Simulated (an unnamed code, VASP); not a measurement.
# NbC: VASP and the unnamed code over several settings

```xyz
2
Lattice="0.0000 2.2493 2.2493 2.2493 0.0000 2.2493 2.2493 2.2493 0.0000" Properties=species:S:1:pos:R:3 pbc="T T T"
Nb    0.0000    0.0000    0.0000
C     2.2493    2.2493    2.2493
```

Single points on this cell with VASP 6.6.1 and the unnamed code. Each row is one pair of runs. Alike in all rows: spin: off; k mesh: 10 × 10 × 10; smearing: fermi-dirac, width 0.05 eV; the unnamed code's potentials, cutoff: unnamed-code PAW, 420 eV.

| level | VASP's potentials, cutoff | gap on the k mesh at the Fermi level (eV), VASP | gap on the k mesh at the Fermi level (eV), the unnamed code | pressure (GPa), VASP | pressure (GPa), the unnamed code |
| --- | --- | --- | --- | --- | --- |
| LDA | VASP PAW LDA potentials, release 64 (Nb_sv, C), 600 eV | none | none | -14.7 | -14.6 |
| PBE | VASP PAW PBE potentials, release 64 (Nb_sv, C), 600 eV | none | none | -3.4 | -2.8 |
| PBEsol | VASP PAW PBE potentials, release 64 (Nb_sv, C), 600 eV | ? | none | ? | -9.9 |

Task: Fill in what VASP gave in row 3.

Result: gap on the k mesh at the Fermi level (eV): none; pressure (GPa): -10.4.

A gap of «none» marks a metal or a gap that the smearing closes.

The unnamed code was a development build.
